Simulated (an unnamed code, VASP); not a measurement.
BC5: VASP beside the unnamed code

```
CELL_PARAMETERS angstrom
0.00000 2.93439 2.93439
2.93439 0.00000 2.93439
2.93439 2.93439 0.00000
ATOMIC_POSITIONS crystal
B 0.75000 0.75000 0.75000
C 0.50000 0.50000 0.50000
C 0.15554 0.53338 0.15554
C 0.15554 0.15554 0.15554
C 0.53338 0.15554 0.15554
C 0.15554 0.15554 0.53338
```

Alike in both runs: task single point; functional PBE; k mesh 6 × 6 × 6; occupations gaussian, width 0.1 eV; collinear spin.

|  | VASP | unnamed code |
| --- | --- | --- |
| version | VASP 6.6.1 | unnamed code |
| potentials or method | VASP PAW PBE potentials, release 64 (B_h, C_h) | scalar-relativistic, plane waves, PAW |
| plane-wave cutoff (eV) | 1300 | 420 |
| valence electrons in the cell | 23 | 23 |

The unnamed code gave:

| Property | Result |
| --- | --- |
| gap on the k mesh at the Fermi level (eV) | none |
| pressure (GPa) | 0.3 |
| rms of the force components (eV/Å) | 0.020 |
| net moment per atom (μB) | 0.00 |

Problem. What did VASP give for the same quantities?

Solution. gap on the k mesh at the Fermi level (eV): none; pressure (GPa): 0.3; rms of the force components (eV/Å): 0.012; net moment per atom (μB): 0.00.

Atom by atom the forces differ by 0.008 eV/Å (rms over components). A gap of «none» marks a metal or a gap that the smearing closes. The unnamed code's warnings: seeded moment not kept.

Time and hardware:

- unnamed code: 6.8 s of wall time on 1 thread of an Arm Neoverse V2, started by `dft run input.yaml --threads 1 --pin off --max-ram 2048MiB --backend cpu --events-out ev --progress --plain --runs-dir out`.

Each run was timed once on a host shared with other jobs, which can slow it. A run may also have computed things that aren't shown. The unnamed code was a development build. These times show the scale of the cost.
